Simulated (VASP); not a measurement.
# KH2Cl3 (P-4m2) in VASP: single point with PBE

Aim: the single point of KH2Cl3 with PBE.

Everything below comes from runs of VASP 6.6.1. Logs are shortened: lines on timing, memory, paths and dates and some standing lists are left out, and cuts for length are marked.

### 1 The cell of the first run

The structure is tetragonal, space group P-4m2 (No. 115). Conventional cell: a = 4.362 Å, b = 4.362 Å, c = 8.876 Å, α = 90.00°, β = 90.00°, γ = 90.00°. Within 4.1 Å of K (site symmetry -4m2) lie 8 Cl at 3.08 to 3.92 Å. Within 1.7 Å of H (site symmetry 2mm) lie 1 Cl at 1.29 Å. Within 1.7 Å of Cl (site symmetry 2mm) lie 1 H at 1.29 Å. Cl (site symmetry -4m2) has 4 K at 3.08 Å and 4 Cl at 3.92 Å within 4.1 Å.

The cell was generated, and may not be a known phase.

### 2 Single point, PBE

INCAR reads:

```
PREC = Accurate ; ENCUT = 500
EDIFF = 1E-6 ; ISMEAR = 0
SIGMA = 0.15 ; LREAL = F
LASPH = T ; NELM = 120
ALGO = Normal ; ISIF = 2
LWAVE = F ; LCHARG = F
GGA = PE ; NBANDS = 25
GGA_COMPAT = F
```

KPOINTS reads:

```
regular mesh
0
Gamma
  3 3 2
```

POSCAR reads:

```
KH2Cl3
1.0
    4.3624271214      0.0000000000      0.0000000000
    0.0000000000      4.3624271214      0.0000000000
    0.0000000000      0.0000000000      8.8764190033
K H Cl
1 2 3
Direct
    0.5000000000      0.5000000000      0.0000000000
    0.5000000000      0.0000000000      0.5120297827
    0.0000000000      0.5000000000      0.4879702173
    0.5000000000      0.0000000000      0.3662798355
    0.0000000000      0.5000000000      0.6337201645
    0.0000000000      0.0000000000      0.0000000000
```

Potentials or basis: VASP PAW PBE potentials, release 64 (K_sv, H, Cl).

On the command line:

```bash
cat potpaw_PBE.64/K_sv/POTCAR potpaw_PBE.64/H/POTCAR potpaw_PBE.64/Cl/POTCAR > POTCAR
mpirun -np 1 vasp_std > vasp.out
```

OUTCAR:

```text
PREC = Accurate
   ENCUT = 500
   EDIFF = 1E-6
   ISMEAR = 0
   LREAL = F
   LASPH = T
   NELM = 120
   ISIF = 2
   GGA = PE

 ion  position               nearest neighbor table
   1  0.500  0.500  0.000-   6 3.08   6 3.08   6 3.08   6 3.08
   2  0.500  0.000  0.512-   4 1.29
   3  0.000  0.500  0.488-   5 1.29
   4  0.500  0.000  0.366-   2 1.29
   5  0.000  0.500  0.634-   3 1.29
   6  0.000  0.000  0.000-   1 3.08   1 3.08   1 3.08   1 3.08

  LATTYP: Found a simple tetragonal cell.
 ALAT       =     4.3624271214
 C/A-ratio  =     2.0347432189

  Lattice vectors:

 A1 = (   4.3624271214,   0.0000000000,   0.0000000000)
 A2 = (   0.0000000000,   4.3624271214,   0.0000000000)
 A3 = (   0.0000000000,   0.0000000000,   8.8764190033)

Analysis of symmetry for initial positions (statically):
=====================================================================
 Subroutine PRICEL returns:
 Original cell was already a primitive cell.

 Routine SETGRP: Setting up the symmetry group for a
 simple tetragonal supercell.

 Subroutine GETGRP returns: Found  8 space group operations
 (whereof  8 operations were pure point group operations)
 out of a pool of 16 trial point group operations.

The static configuration has the point symmetry D_2d.

Analysis of symmetry for dynamics (positions and initial velocities):
=====================================================================
 Subroutine PRICEL returns:
 Original cell was already a primitive cell.

 Routine SETGRP: Setting up the symmetry group for a
 simple tetragonal supercell.

 Subroutine GETGRP returns: Found  8 space group operations
 (whereof  8 operations were pure point group operations)
 out of a pool of 16 trial point group operations.

The dynamic configuration has the point symmetry D_2d.

 Subroutine INISYM returns: Found  8 space group operations
 (whereof  8 operations are pure point group operations),
 and found     1 'primitive' translations

----------------------------------------------------------------------------------------

                                     Primitive cell

  volume of cell :     168.9251

  direct lattice vectors                    reciprocal lattice vectors
     4.362427121  0.000000000  0.000000000     0.229230190  0.000000000  0.000000000
     0.000000000  4.362427121  0.000000000     0.000000000  0.229230190  0.000000000
     0.000000000  0.000000000  8.876419003     0.000000000  0.000000000  0.112658044

[... 75 lines left out ...]
   NSW    =      0    number of steps for IOM
   IBRION =     -1    ionic relax: 0-MD 1-quasi-New 2-CG
   NFREE  =      0    steps in history (QN), initial steepest desc. (CG)
   ISIF   =      2    stress and relaxation
   ISYM   =      2    0-nonsym 1-usesym 2-fastsym
   POTIM  = 0.5000    time-step for ionic-motion
   TEBEG  =    0.0;   TEEND  =   0.0 temperature during run
   PSTRESS=    0.0 pullay stress
   NELECT =      32.0000    total number of electrons
   NUPDOWN=      -1.0000    fix difference up-down
   EMIN   =  10.00;   EMAX   =-10.00  energy-range for DOS
   EFERMI =   0.00;   METHOD = LEGACY
   ISMEAR =     0;   SIGMA  =   0.15  broadening in eV -4-tet -1-fermi 0-gaus
   EFERMI_NEDOS =   21; number of points for ismear=-14 and -15
   IALGO  =     38    algorithm
   IMIX   =      4    mixing-type and parameters
     AMIX     =   0.40;   BMIX     =  1.00
     AMIX_MAG =   1.60;   BMIX_MAG =  1.00
  volume/ion in A,a.u.               =      28.15       189.99
  Fermi-wavevector in a.u.,A,eV,Ry     =   0.940214  1.776747 12.027585  0.884003
  Thomas-Fermi vector in A             =   2.067604
   LORBIT       =      0    0 simple, 1 ext, 2 COOP (PROOUT), +10 PAW based schemes
   GGA     = PE    functional components
   LHFCALC =     F    Hartree Fock is set to
   AEXX    =    0.0000 exact exchange contribution
   IVDW    =     0    specifies the selected vdW correction
   LEPSILON=     F    determine dielectric tensor
   LRPA    =     F    only Hartree local field effects (RPA)
 non-spin polarized calculation
 Gauss-broadening in eV      SIGMA  =   0.15
  energy-cutoff  :      500.00
  volume of cell :      168.93
 maximum number of plane-waves:      4319
 NGX is ok and might be reduce to    32

 number of electron      32.0000008 magnetization

 Free energy of the ion-electron system (eV)
  ---------------------------------------------------
  ext. energy  EPLUGINS =         0.00000000
  ---------------------------------------------------
  free energy    TOTEN  =       -18.86307854 eV

  energy without entropy =      -18.86307854  energy(sigma->0) =      -18.86307854

 E-fermi :  -1.3852     XC(G=0):  -6.5931

 val. band max:       -2.0646661967   @ k =   0.0000   0.0000   0.5000
 cond. band min:       1.9695079582   @ k =   0.0000   0.0000   0.0000
 fundamental gap:      4.0341741549
 Fermi energy:        -1.3851945201

 k-point     1 :       0.0000    0.0000    0.0000
  band No.  band energies     occupation
      1     -29.7932      2.00000
      2     -17.4009      2.00000
      3     -17.1008      2.00000
      4     -13.9934      2.00000
      5     -13.3844      2.00000
      6     -13.2292      2.00000
[... 157 lines left out ...]
     24       6.8399      0.00000
     25       7.1432      0.00000

------------------------ aborting loop because EDIFF is reached ----------------------------------------

  FORCE on cell =-STRESS in cart. coord.  units (eV):
  Direction    XX          YY          ZZ          XY          YZ          ZX
  --------------------------------------------------------------------------------------
  -------------------------------------------------------------------------------------
  Total        0.0482608      0.0482608      0.0427299      0.0000000      0.0000000      0.0000000
  in kB        0.4577316      0.4577316      0.4052733      0.0000000      0.0000000      0.0000000
  external PRESSURE =       0.4402455 kB  Pullay stress =       0.0000000 kB

 VOLUME and BASIS-vectors are now :
 -----------------------------------------------------------------------------
  energy-cutoff  :      500.00
  volume of cell :      168.93
      direct lattice vectors                 reciprocal lattice vectors
     4.362427121  0.000000000  0.000000000     0.229230190  0.000000000  0.000000000
     0.000000000  4.362427121  0.000000000     0.000000000  0.229230190  0.000000000
     0.000000000  0.000000000  8.876419003     0.000000000  0.000000000  0.112658044

 POSITION                                       TOTAL-FORCE (eV/Angst)
 -----------------------------------------------------------------------------------
      2.18121      2.18121      0.00000         0.000000     -0.000000      0.000000
      2.18121      0.00000      4.54499         0.000000      0.000000     -0.110836
      0.00000      2.18121      4.33143         0.000000      0.000000      0.110836
      2.18121      0.00000      3.25125         0.000000      0.000000      0.114294
      0.00000      2.18121      5.62517        -0.000000      0.000000     -0.114294
      0.00000      0.00000      0.00000         0.000000      0.000000      0.000000
 -----------------------------------------------------------------------------------
    total drift:                                0.000000     -0.000000     -0.000000

  FREE ENERGIE OF THE ION-ELECTRON SYSTEM (eV)
  ---------------------------------------------------
  free  energy   TOTEN  =       -18.8630785381 eV

  energy  without entropy=      -18.8630785381  energy(sigma->0) =      -18.86307854
```

OSZICAR:

```text
N       E                     dE             d eps       ncg     rms          rms(c)
DAV:   1     0.203994335390E+03    0.20399E+03   -0.12716E+04   300   0.101E+03
DAV:   2    -0.767726042858E+00   -0.20476E+03   -0.19481E+03   403   0.240E+02
DAV:   3    -0.194523391914E+02   -0.18685E+02   -0.18602E+02   488   0.663E+01
DAV:   4    -0.197949151402E+02   -0.34258E+00   -0.34206E+00   432   0.919E+00
DAV:   5    -0.198079940474E+02   -0.13079E-01   -0.13078E-01   456   0.109E+00    0.108E+01
DAV:   6    -0.190671878272E+02    0.74081E+00   -0.10442E+00   375   0.415E+00    0.674E+00
DAV:   7    -0.189009236650E+02    0.16626E+00   -0.62188E-01   414   0.396E+00    0.224E+00
DAV:   8    -0.188750236399E+02    0.25900E-01   -0.74957E-02   413   0.152E+00    0.573E-01
DAV:   9    -0.188705419953E+02    0.44816E-02   -0.60873E-03   391   0.376E-01    0.383E-01
DAV:  10    -0.188649385356E+02    0.56035E-02   -0.36927E-03   408   0.332E-01    0.110E-01
DAV:  11    -0.188632369308E+02    0.17016E-02   -0.25187E-03   400   0.250E-01    0.102E-01
DAV:  12    -0.188630878855E+02    0.14905E-03   -0.71594E-04   408   0.137E-01    0.577E-02
DAV:  13    -0.188630778873E+02    0.99983E-05   -0.62515E-05   416   0.373E-02    0.411E-02
DAV:  14    -0.188630764501E+02    0.14372E-05   -0.68486E-06   439   0.128E-02    0.192E-02
DAV:  15    -0.188630782464E+02   -0.17963E-05   -0.71680E-06   360   0.143E-02    0.512E-03
DAV:  16    -0.188630785381E+02   -0.29175E-06   -0.40822E-07   312   0.376E-03
   1 F= -.18863079E+02 E0= -.18863079E+02  d E =-.360222E-10
```

stdout:

```text
POSCAR found type information on POSCAR K H Cl
 POSCAR found :  3 types and       6 ions
 scaLAPACK will be used
 LDA part: xc-table for (Slater+PW92), standard interpolation
 POSCAR, INCAR and KPOINTS ok, starting setup
 FFT: planning ... GRIDC
 FFT: planning ... GRID_SOFT
 FFT: planning ... GRID
 WAVECAR not read
 entering main loop
```

It took 29 s on 1 thread of Intel Xeon 8481C, shared host; peak memory 0.25 GiB.

Results:

```yaml
Free_energy: -18.8631 eV
Pressure: 0.0 GPa
Largest_force: 0.114 eV/Å
Band_gap_on_the_k_mesh: 4.03 eV
```

Forces in eV/Å, atoms in the order of the input:
```
K    0.000  0.000  0.000
H    0.000  0.000 -0.111
H    0.000  0.000  0.111
Cl   0.000  0.000  0.114
Cl   0.000  0.000 -0.114
Cl   0.000  0.000  0.000
```

Caveat: the k points lie up to 0.48 Å⁻¹ apart.
